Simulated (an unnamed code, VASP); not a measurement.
Two plane-wave programs on Be

```
Be
1.0
     2.26478    0.00000    0.00000
    -1.13239    1.96136    0.00000
     0.00000    0.00000    3.57410
Be
2
Cartesian
  0.0000 1.3076 2.6806
  1.1324 0.6538 0.8935
```

Alike in both runs: task relaxation of cell and atoms; functional PBE; k mesh 27 × 27 × 16; occupations gaussian, width 0.1 eV; no spin polarisation.

```csv
,VASP,unnamed code
version,VASP 6.6.1,unnamed code
potentials or method,"VASP PAW PBE potentials, release 64 (Be)","scalar-relativistic, plane waves, PAW"
plane-wave cutoff (eV),600,420
valence electrons in the cell,4,4
```

```csv
,VASP,unnamed code,unnamed code less VASP
"gap on the k mesh at the Fermi level, each at its own relaxed structure (eV)",none,none,-
relaxed volume (Å³/atom),7.92,7.91,-0.010
relaxed length of the cell vector where the two differ most in proportion (Å),3.563,3.561,-0.0026
```

A gap of «none» marks a metal or a gap that the smearing closes.
